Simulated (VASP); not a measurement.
Input of a VASP 6.6.1 run:

File POSCAR:

```
CdHgS2
1.0
    2.0893007418      1.2062583457      6.8025831730
   -2.0893007418      1.2062583457      6.8025831730
    0.0000000000     -2.4125166913      6.8025831731
Cd Hg S
1 1 2
Direct
    1.0006510924      0.0006510924      0.0006510924
    0.4996895815      0.4996895815      0.4996895815
    0.3739237544      0.3739237544      0.3739237544
    0.8757355717      0.8757355717      0.8757355717
```

Contents of INCAR.step1:

```
SYSTEM = CdHgS2
PREC     = Accurate       ! precision mode
ENCUT    = 520            ! plane-wave cutoff, eV
ISMEAR   = 0              ! smearing method
SIGMA    = 0.01           ! smearing width, eV
LREAL    = .False.        ! projectors in reciprocal space
LASPH    = .True.         ! aspherical terms in the spheres
NELM     = 100            ! most SCF steps
NBANDS   = 26             ! bands
GGA      = PE             ! functional
ALGO     = Normal         ! electronic algorithm
EDIFF    = 1E-4           ! SCF threshold, eV
LWAVE    = .True.         ! write WAVECAR
LCHARG   = .False.        ! write CHGCAR
```

Contents of INCAR.step2:

```
SYSTEM = CdHgS2
PREC     = Accurate       ! precision mode
ENCUT    = 520            ! plane-wave cutoff, eV
EDIFF    = 1E-6           ! SCF threshold, eV
ISMEAR   = 0              ! smearing method
SIGMA    = 0.01           ! smearing width, eV
LREAL    = .False.        ! projectors in reciprocal space
LASPH    = .True.         ! aspherical terms in the spheres
NELM     = 100            ! most SCF steps
ALGO     = Normal         ! electronic algorithm
ISIF     = 2              ! what is computed and relaxed
LWAVE    = .False.        ! write WAVECAR
LCHARG   = .False.        ! write CHGCAR
METAGGA  = R2SCAN         ! meta-GGA
LMIXTAU  = .True.       
NBANDS   = 26             ! bands
ISTART   = 1
```

File KPOINTS:

```
regular mesh
0
Gamma
  6 6 6
  0 0 0
```

Potentials or basis: VASP PAW PBE potentials, release 64 (Cd, Hg, S).

The run is started by

```bash
$ cat potpaw_PBE.64/Cd/POTCAR potpaw_PBE.64/Hg/POTCAR potpaw_PBE.64/S/POTCAR > POTCAR
$ cp INCAR.step1 INCAR
$ mpirun -np 1 vasp_std > vasp.out
$ cp INCAR.step2 INCAR
$ mpirun -np 1 vasp_std > vasp.out
```

Question: Estimate the band gap on the k mesh.

Answer: 0.50 eV.

Question: Predict the largest force.

Answer: 0.004 eV/Å.

Question: What does it give for the pressure?

Answer: 0.3 GPa.

Forces in eV/Å, atoms in the order of the input:
```
Cd   0.000  0.000  0.002
Hg   0.000  0.000 -0.001
S    0.000  0.000  0.003
S    0.000  0.000 -0.004
```

Caveat: the PAW data sets were made with another functional, which shifts forces and pressure a little; spin-orbit coupling is left out, which moves the levels of the heavy elements.

Cost: the r2SCAN single point behind this (4 atoms in its input) needed 20 min of wall time on one MPI rank of AMD EPYC 7R43 (Zen 3). The host was shared with other jobs, which can slow a run.
